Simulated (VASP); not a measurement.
# W (Immm) in VASP: further runs

Runs on W. Level: r2SCAN. Tasks: single point.

Program: VASP 6.6.1. These are calculated values, not measurements. Logs are shortened: lines on timing, memory, paths and dates and some standing lists are left out, and cuts for length are marked.

**1. The cell of the first run**

The structure is orthorhombic, space group Immm (No. 71). Conventional cell: a = 2.875 Å, b = 3.195 Å, c = 3.514 Å, α = 90.00°, β = 90.00°, γ = 90.00°. Within 3.7 Å of W (site symmetry mmm) lie 14 W at 2.78 to 3.51 Å.

**2. Single point, r2SCAN (strain -0.1000 x Voigt [1, -1, 0, 0, 0, 0])**

Input file POSCAR:

```
W
1.0
   -1.4375700000      1.7570300000      1.5973000000
    1.4375700000     -1.7570300000      1.5973000000
    1.4375700000      1.7570300000     -1.5973000000
W
1
Direct
    0.0000000000      0.0000000000      0.0000000000
```

Input file INCAR.step1:

```
SYSTEM = W
PREC = Accurate ; ENCUT = 520
ISMEAR = 0 ; SIGMA = 0.15
LREAL = .FALSE. ; LASPH = .TRUE.
NELM = 80 ; NBANDS = 13
GGA = PE ; ALGO = Normal
EDIFF = 1E-4 ; LWAVE = .TRUE.
LCHARG = .FALSE.
```

Input file INCAR.step2:

```
SYSTEM = W
PREC = Accurate ; ENCUT = 520
EDIFF = 1E-6 ; ISMEAR = 0
SIGMA = 0.15 ; LREAL = .FALSE.
LASPH = .TRUE. ; NELM = 80
ALGO = Normal ; ISIF = 2
LWAVE = .FALSE. ; LCHARG = .FALSE.
METAGGA = R2SCAN ; LMIXTAU = .TRUE.
NBANDS = 13 ; ISTART = 1
```

Input file KPOINTS:

```
Automatic mesh
0
G
  20 20 20
  0 0 0
```

Potentials or basis: VASP PAW PBE potentials, release 64 (W_sv).

Started as:

```sh
$ cat potpaw_PBE.64/W_sv/POTCAR > POTCAR
$ cp INCAR.step1 INCAR
$ mpirun -np 1 vasp_std > vasp.out
$ cp INCAR.step2 INCAR
$ mpirun -np 1 vasp_std > vasp.out
```

OUTCAR:

```text
SYSTEM = W
   PREC = Accurate
   ENCUT = 520
   EDIFF = 1E-6
   ISMEAR = 0
   LREAL = .FALSE.
   LASPH = .TRUE.
   NELM = 80
   ISIF = 2
   METAGGA = R2SCAN
   ISTART = 1

 ion  position               nearest neighbor table
   1  0.000  0.000  0.000-

  LATTYP: Found a body centered orthorhombic cell.
 ALAT       =     2.8751400000
 B/A-ratio  =     1.1111111111
 C/A-ratio  =     1.2222222222

  Lattice vectors:

 A1 = (  -1.4375700000,  -1.7570300000,   1.5973000000)
 A2 = (   1.4375700000,  -1.7570300000,  -1.5973000000)
 A3 = (   1.4375700000,   1.7570300000,   1.5973000000)

Analysis of symmetry for initial positions (statically):
=====================================================================
 Subroutine PRICEL returns:
 Original cell was already a primitive cell.

 Routine SETGRP: Setting up the symmetry group for a
 body centered orthorhombic supercell.

 Subroutine GETGRP returns: Found  8 space group operations
 (whereof  8 operations were pure point group operations)
 out of a pool of  8 trial point group operations.

The static configuration has the point symmetry D_2h.

Analysis of symmetry for dynamics (positions and initial velocities):
=====================================================================
 Subroutine PRICEL returns:
 Original cell was already a primitive cell.

 Routine SETGRP: Setting up the symmetry group for a
 body centered orthorhombic supercell.

 Subroutine GETGRP returns: Found  8 space group operations
 (whereof  8 operations were pure point group operations)
 out of a pool of  8 trial point group operations.

The dynamic configuration has the point symmetry D_2h.

 Subroutine INISYM returns: Found  8 space group operations
 (whereof  8 operations are pure point group operations),
 and found     1 'primitive' translations

----------------------------------------------------------------------------------------

                                     Primitive cell

  volume of cell :      16.1382

  direct lattice vectors                    reciprocal lattice vectors
    -1.437570000  1.757030000  1.597300000     0.000000000  0.284571123  0.313028235
     1.437570000 -1.757030000  1.597300000     0.347809150  0.000000000  0.313028235
     1.437570000  1.757030000 -1.597300000     0.347809150  0.284571123  0.000000000

  length of vectors
     2.775811452  2.775811452  2.775811452     0.423045388  0.467929355  0.449390620

  position of ions in fractional coordinates (direct lattice)
     0.000000000  0.000000000  0.000000000

  ion indices of the primitive-cell ions
   primitive index   ion index
                 1           1

----------------------------------------------------------------------------------------

 KPOINTS: Automatic mesh

Automatic generation of k-mesh.
 Grid dimensions read from file:
 generate k-points for:   20   20   20

 Generating k-lattice:

  Cartesian coordinates                     Fractional coordinates (reciprocal lattice)
     0.000000000  0.014228556  0.015651412     0.050000000  0.000000000  0.000000000
     0.017390458  0.000000000  0.015651412     0.000000000  0.050000000  0.000000000
     0.017390458  0.014228556  0.000000000     0.000000000  0.000000000  0.050000000

  Length of vectors
     0.021152269  0.023396468  0.022469531

  Shift w.r.t. Gamma in fractional coordinates (k-lattice)
     0.000000000  0.000000000  0.000000000

 Subroutine IBZKPT returns following result:
 ===========================================

 Found   1166 irreducible k-points:

 Following reciprocal coordinates:
            Coordinates               Weight
  0.000000  0.000000  0.000000      1.000000
  0.050000  0.000000  0.000000      4.000000
  0.100000 -0.000000  0.000000      4.000000
  0.150000  0.000000  0.000000      4.000000
  0.200000 -0.000000  0.000000      4.000000
  0.250000 -0.000000  0.000000      4.000000
[... 16 lines left out ...]
 -0.450000  0.050000  0.000000      8.000000
 -0.400000  0.050000  0.000000      8.000000
 [... further k-points ...]
   k-points           NKPTS =   1166   k-points in BZ     NKDIM =   1166   number of bands    NBANDS=     13
   number of dos      NEDOS =    301   number of ions     NIONS =      1
   total plane-waves  NPLWV =  13824
   dimension x,y,z NGX =    24 NGY =   24 NGZ =   24
   dimension x,y,z NGXF=    48 NGYF=   48 NGZF=   48
   ions per type =               1
   NGX,Y,Z   is equivalent  to a cutoff of  14.37, 14.37, 14.37 a.u.
   NGXF,Y,Z  is equivalent  to a cutoff of  28.75, 28.75, 28.75 a.u.
 SYSTEM =  W
   PREC   = accura    normal or accurate (medium, high low for compatibility)
   ISTART =      1    job   : 0-new  1-cont  2-samecut
   ICHARG =      0    charge: 1-file 2-atom 10-const
   ISPIN  =      1    spin polarized calculation?
   LNONCOLLINEAR =      F non collinear calculations
   LSORBIT =      F    spin-orbit coupling
   LASPH  =      T    aspherical Exc in radial PAW
   ENCUT  =  520.0 eV  38.22 Ry    6.18 a.u.   5.16  5.16  5.16*2*pi/ulx,y,z
   NELM   =     80;   NELMIN=  2; NELMDL=  0     # of ELM steps
   EDIFF  = 0.1E-05   stopping-criterion for ELM
   LREAL  =      F    real-space projection
   EDIFFG = 0.1E-04   stopping-criterion for IOM
   NSW    =      0    number of steps for IOM
   IBRION =     -1    ionic relax: 0-MD 1-quasi-New 2-CG
   NFREE  =      0    steps in history (QN), initial steepest desc. (CG)
   ISIF   =      2    stress and relaxation
   ISYM   =      2    0-nonsym 1-usesym 2-fastsym
   POTIM  = 0.5000    time-step for ionic-motion
   TEBEG  =    0.0;   TEEND  =   0.0 temperature during run
   PSTRESS=    0.0 pullay stress
   NELECT =      14.0000    total number of electrons
   NUPDOWN=      -1.0000    fix difference up-down
   EMIN   =  10.00;   EMAX   =-10.00  energy-range for DOS
   EFERMI =   0.00;   METHOD = LEGACY
   ISMEAR =     0;   SIGMA  =   0.15  broadening in eV -4-tet -1-fermi 0-gaus
   EFERMI_NEDOS =   21; number of points for ismear=-14 and -15
   IALGO  =     38    algorithm
   IMIX   =      4    mixing-type and parameters
     AMIX     =   0.40;   BMIX     =  1.00
     AMIX_MAG =   1.60;   BMIX_MAG =  1.00
  volume/ion in A,a.u.               =      16.14       108.91
  Fermi-wavevector in a.u.,A,eV,Ry     =   1.561346  2.950517 33.168321  2.437803
  Thomas-Fermi vector in A             =   2.664425
   LORBIT       =      0    0 simple, 1 ext, 2 COOP (PROOUT), +10 PAW based schemes
   METAGGA = R2SCAN    functional components
   LHFCALC =     F    Hartree Fock is set to
   AEXX    =    0.0000 exact exchange contribution
   IVDW    =     0    specifies the selected vdW correction
   LEPSILON=     F    determine dielectric tensor
   LRPA    =     F    only Hartree local field effects (RPA)
 non-spin polarized calculation
 Gauss-broadening in eV      SIGMA  =   0.15
  energy-cutoff  :      520.00
  volume of cell :       16.14
 maximum number of plane-waves:       451
 NGX is ok and might be reduce to    24

 number of electron      14.0000000 magnetization

 Free energy of the ion-electron system (eV)
  ---------------------------------------------------
  ext. energy  EPLUGINS =         0.00000000
  ---------------------------------------------------
  free energy    TOTEN  =       -51.05911336 eV

  energy without entropy =      -51.05253554  energy(sigma->0) =      -51.05582445

 E-fermi :  10.9851     XC(G=0): -14.8340

 val. band max:       10.9833264804   @ k =  -0.4000   0.4500   0.3000
 cond. band min:      10.9876402708   @ k =  -0.3000  -0.2000   0.1500
 fundamental gap:      0.0043137904
 Fermi energy:        10.9851064433

 k-point     1 :       0.0000    0.0000    0.0000
  band No.  band energies     occupation
      1     -65.0750      2.00000
      2     -28.0309      2.00000
      3     -27.9848      2.00000
      4     -27.8786      2.00000
      5       1.0128      2.00000
      6       8.6038      2.00000
      7      10.3764      2.00000
      8      11.4069      0.00007
      9      11.6215      0.00000
     10      14.6922      0.00000
     11      24.7241      0.00000
     12      26.3716      0.00000
     13      28.8898      0.00000

 k-point     2 :       0.0500    0.0000    0.0000
  band No.  band energies     occupation
      1     -65.0720      2.00000
      2     -28.0534      2.00000
      3     -27.9951      2.00000
      4     -27.8859      2.00000
      5       1.1247      2.00000
      6       8.6164      2.00000
      7      10.4097      2.00000
      8      11.4234      0.00004
      9      11.5403      0.00000
     10      14.6402      0.00000
     11      24.9227      0.00000
     12      26.4804      0.00000
     13      29.0654      0.00000

 k-point     3 :       0.1000   -0.0000    0.0000
  band No.  band energies     occupation
      1     -65.0633      2.00000
      2     -28.1431      2.00000
      3     -27.9993      2.00000
      4     -27.9073      2.00000
      5       1.4500      2.00000
      6       8.6432      2.00000
      7      10.4452      2.00000
      8      11.3413      0.00078
      9      11.5431      0.00000
     10      14.5003      0.00000
     11      25.4426      0.00000
     12      26.7188      0.00000
     13      29.5822      0.00000
[... 305 lines left out ...]
 k-point    23 :      -0.4500    0.0500    0.0000
  band No.  band energies     occupation
      1     -64.9571      2.00000
      2     -29.2125      2.00000
      3     -28.1745      2.00000
      4     -27.9748      2.00000
      5       4.5817      2.00000
      6       9.2123      2.00000
      7       9.9688      2.00000
      8      11.3102      0.00217
      9      13.9244      0.00000
     10      16.5281      0.00000
     11      22.0802      0.00000
     12      24.4042      0.00000
     13      31.2727      0.00000

 k-point    24 :      -0.4000    0.0500    0.0000
  band No.  band energies     occupation
      1     -64.9686      2.00000
      2     -29.1026      2.00000
      3     -28.1476      2.00000
      4     -27.9774      2.00000
      5       4.4488      2.00000
      6       9.3063      2.00000
      7       9.3847      2.00000
      8      11.3491      0.00060
      9      13.8014      0.00000
     10      15.7587      0.00000
     11      22.9118      0.00000
     12      25.0303      0.00000
     13      32.3999      0.00000

 [... further k-points ...]
[... 5 lines left out ...]
  --------------------------------------------------------------------------------------
  -------------------------------------------------------------------------------------
  Total        2.7345346     -1.9390151     -0.4907945      0.0000000      0.0000000      0.0000000
  in kB      271.4809413   -192.5028252    -48.7254268      0.0000000      0.0000000      0.0000000
  external PRESSURE =      10.0842298 kB  Pullay stress =       0.0000000 kB

 VOLUME and BASIS-vectors are now :
 -----------------------------------------------------------------------------
  energy-cutoff  :      520.00
  volume of cell :       16.14
      direct lattice vectors                 reciprocal lattice vectors
    -1.437570000  1.757030000  1.597300000     0.000000000  0.284571123  0.313028235
     1.437570000 -1.757030000  1.597300000     0.347809150  0.000000000  0.313028235
     1.437570000  1.757030000 -1.597300000     0.347809150  0.284571123  0.000000000

 POSITION                                       TOTAL-FORCE (eV/Angst)
 -----------------------------------------------------------------------------------
      0.00000      0.00000      0.00000        -0.000000     -0.000000      0.000000
 -----------------------------------------------------------------------------------
    total drift:                                0.000000      0.000000     -0.000000

  FREE ENERGIE OF THE ION-ELECTRON SYSTEM (eV)
  ---------------------------------------------------
  free  energy   TOTEN  =       -51.0591133606 eV

  energy  without entropy=      -51.0525355383  energy(sigma->0) =      -51.05582445
```

It took 15 min on 1 thread of Intel Xeon Platinum 8259CL at 2.50GHz (Skylake/Cascade Lake), shared host; peak memory 0.34 GiB.

What came out:

- Free energy: -51.0591 eV
- Pressure: 1.0 GPa
- Band gap on the k mesh: zero (bands 7 and 8 overlap by 6.27 eV)

Levels at points of the mesh, in eV from the Fermi level:
```csv
k point,band 4,band 5,band 6,band 7,band 8,band 9,band 10,band 11
"(0.00, 0.00, 0.00)",-38.86,-9.97,-2.38,-0.61,0.42,0.64,3.71,13.74
"(0.50, 0.00, 0.00)",-38.95,-6.47,-1.82,-0.24,0.21,2.96,5.90,10.59
"(0.00, 0.50, 0.00)",-39.12,-6.33,-4.71,1.45,3.26,5.11,6.22,11.87
"(0.50, 0.50, 0.00)",-39.04,-6.35,-3.54,0.75,1.27,4.92,5.72,11.49
"(0.50, 0.50, 0.50)",-39.49,-6.03,-5.62,5.04,5.38,5.67,5.77,8.33
```

Caveat: the cell differs from its parent crystal (strain -0.1000 x Voigt [1, -1, 0, 0, 0, 0]); the stress differs along the axes, from -19 to 27 GPa; the PAW data sets were made with another functional, which shifts forces and pressure a little; spin-orbit coupling is left out, which moves the levels of the heavy elements.

(Part 1 of 2 ends here.)
